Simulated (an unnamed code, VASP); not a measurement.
Zn in VASP and in the unnamed code

File INCAR:

```
SYSTEM = Zn
  PREC = Accurate
  ENCUT = 600
  EDIFF = 1E-6
  ISMEAR = -1
  SIGMA = 0.1
  LREAL = .False.
  LASPH = .True.
  NELM = 100
  ALGO = Normal
  ISIF = 3
  LWAVE = .False.
  LCHARG = .False.
  IBRION = 2
  NSW = 80
  EDIFFG = -0.01
```

KPOINTS

```
Automatic mesh
0
Gamma
  14 14 14
  0 0 0
```

File POSCAR:

```
Zn
1.0
    0.0000000000      1.9665497572      1.9665497572
    1.9665497572      0.0000000000      1.9665497572
    1.9665497572      1.9665497572      0.0000000000
Zn
1
Direct
    0.0000000000      0.0000000000      0.0000000000
```

Input for the unnamed code:

```yaml
crystal:
  lattice:
    - [0.0, 1.9665497572, 1.9665497572]
    - [1.9665497572, 0.0, 1.9665497572]
    - [1.9665497572, 1.9665497572, 0.0]
  atoms:
    - { symbol: Zn, position: [0.0, 0.0, 0.0] }
hamiltonian:
  xc: lda
  pseudopotentials:
    kind: paw
    paw:
      Zn: "pseudopotentials/Zn.paw"
basis:
  ecutwfc: 420
  fft_grid_basis: typed
kpoints:
  mp_grid: { grid: [14, 14, 14], shift: [0, 0, 0] }
magnetization:
  spin_polarized: false
scf:
  occupations: { method: fermi_dirac, width: 0.1 }
relax:
  max_steps: 60
  f_tol: 0.01
  cell: {}
```

Alike in both runs: task relaxation of cell and atoms; functional LDA; k mesh 14 × 14 × 14; occupations fermi-dirac, width 0.1 eV; no spin polarisation.

|  | VASP | unnamed code |
| --- | --- | --- |
| version | VASP 6.6.1 | unnamed code |
| potentials or method | VASP PAW LDA potentials, release 64 (Zn), cutoff 600 eV | plane waves (420 eV) with PAW, scalar-relativistic |
| valence electrons in the cell | 12 | 12 |

```tsv
	VASP	unnamed code	unnamed code less VASP
relaxed volume (Å³/atom)	13.66	13.56	-0.094
relaxed cell length with the largest relative difference (Å)	2.683	2.677	-0.0062
```

LDA's correlation is that of Perdew and Zunger in VASP and of Perdew and Wang (1992) in the unnamed code.
